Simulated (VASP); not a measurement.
A run of VASP 6.6.1:

File INCAR:

```
ALGO = Normal ; EDIFF = 1E-7
EDIFFG = -0.01 ; ENCUT = 600
GGA = PE ; GGA_COMPAT = False
IBRION = 2 ; ISIF = 4
ISMEAR = 0 ; LASPH = True
LCHARG = False ; LREAL = False
LWAVE = False ; NELM = 120
NELMIN = 4 ; NSW = 50
PREC = Accurate ; SIGMA = 0.02
```

The input KPOINTS:

```
k-points
0
Gamma
  6 6 4
```

Contents of POSCAR:

```
SiO2
1.0
    4.9125806839      0.0000000000      0.0000000000
   -2.4562903420      4.2544196703      0.0000000000
    0.0000000000      0.0000000000      5.4045155556
Si O
3 6
Direct
    0.0000000000      0.4707084027      0.3333333333
    0.5292915973      0.5292915973      0.0000000000
    0.4707084027      0.0000000000      0.6666666667
    0.1461254658      0.7338344736      0.5472781418
    0.5877090078      0.8538745342      0.8806114751
    0.2661655264      0.4122909922      0.2139448084
    0.4122909922      0.2661655264      0.7860551916
    0.8538745342      0.5877090078      0.1193885249
    0.7338344736      0.1461254658      0.4527218582
```

Potentials or basis: VASP PAW PBE potentials, release 64 (Si, O).

The run is started by

```console
$ cat potpaw_PBE.64/Si/POTCAR potpaw_PBE.64/O/POTCAR > POTCAR
$ mpirun -np 1 vasp_std > vasp.out
```

Hardware: 1 thread of Oxide Virtual Turin-like Processor, with other jobs on the host.

How long does it take, and how much memory?

It took 18 min on 1 thread of Oxide Virtual Turin-like Processor (shared host), peak memory 0.26 GiB. Counts: scf iterations 105, k points 24, ion steps 13.
